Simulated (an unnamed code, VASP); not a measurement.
# AlBP2: VASP beside the unnamed code

POSCAR

```
AlBP2
1.0
    3.5606012355      0.0000000000      0.0000000000
    0.0000000000      3.5606012355      0.0000000000
    0.0000000000      0.0000000000      5.3158283417
B P Al
1 2 1
Direct
    0.0000000000      0.0000000000      0.0000000000
    0.0000000000      0.5000000000      0.2091361140
    0.5000000000      0.0000000000      0.7908638860
    0.5000000000      0.5000000000      0.5000000000
```

INCAR.step1

```
PREC = Accurate ; ENCUT = 520
ISMEAR = 0 ; SIGMA = 0.01
LREAL = False ; LASPH = True
NELM = 60 ; NBANDS = 16
GGA = PE ; ALGO = Normal
EDIFF = 1E-4 ; LWAVE = True
LCHARG = False
```

Contents of INCAR.step2:

```
PREC = Accurate ; ENCUT = 520
EDIFF = 1E-7 ; ISMEAR = 0
SIGMA = 0.01 ; LREAL = False
LASPH = True ; NELM = 60
ALGO = Normal ; ISIF = 2
LWAVE = False ; LCHARG = True
METAGGA = R2SCAN ; LMIXTAU = True
LELF = True ; LVHAR = True
NBANDS = 16 ; ISTART = 1
```

Contents of KPOINTS:

```
Automatic mesh
0
Gamma
  6 6 4
```

Input for the unnamed code:

```yaml
crystal:
  lattice:
    - [3.5606012355, 0.0, 0.0]
    - [0.0, 3.5606012355, 0.0]
    - [0.0, 0.0, 5.3158283417]
  atoms:
    - { symbol: B, position: [0.0, 0.0, 0.0] }
    - { symbol: P, position: [0.0, 0.5, 0.209136114] }
    - { symbol: Al, position: [0.5, 0.5, 0.5] }
    - { symbol: P, position: [0.5, 0.0, 0.790863886] }
kpoints:
  mp_grid: { grid: [6, 6, 4] }
hamiltonian:
  xc: r2scan
scf:
  occupations: { method: fixed }
  n_extra_bands: 5
output:
  forces: true
  stress: true
  eigenvalues: true
```

Alike in both runs: task single point; functional r2SCAN; k mesh 6 × 6 × 4; no spin polarisation.

|  | VASP | unnamed code |
| --- | --- | --- |
| version | VASP 6.6.1 | unnamed code |
| potentials or method | VASP PAW PBE potentials, release 64 (B, P, Al) | plane waves, PAW |
| plane-wave cutoff (eV) | 520 | 500 |
| occupations | gaussian, width 0.01 eV | fixed |
| valence electrons in the cell | 16 | 16 |

The unnamed code gave:

```
gap on the k mesh at the Fermi level (eV) : 1.15
pressure (GPa)                            : -6.2
rms of the force components (eV/Å)        : 0.052
```

Question: Estimate VASP's values.

Answer: gap on the k mesh at the Fermi level (eV): 1.16; pressure (GPa): -6.5; rms of the force components (eV/Å): 0.060.

VASP's potentials were made for PBE, not for r2SCAN.

Cost of the runs:

|  | VASP | unnamed code |
| --- | --- | --- |
| wall time | not given | 4.1 s |
| run on | 1 core | 2 threads |
| processor | AMD EPYC 7R13 | Arm Neoverse V1 |
| launch command | `mpirun -np 1 vasp_std > vasp.out` | `dft run input.yaml --threads 2 --pin off --max-ram 2764MiB --backend cpu --events-out ev --progress --plain --runs-dir out` |

Each time is that of a single run on a host shared with other jobs, which can slow it. A time includes anything else that the run computed. The unnamed code was a development build. These times show the scale of the cost.
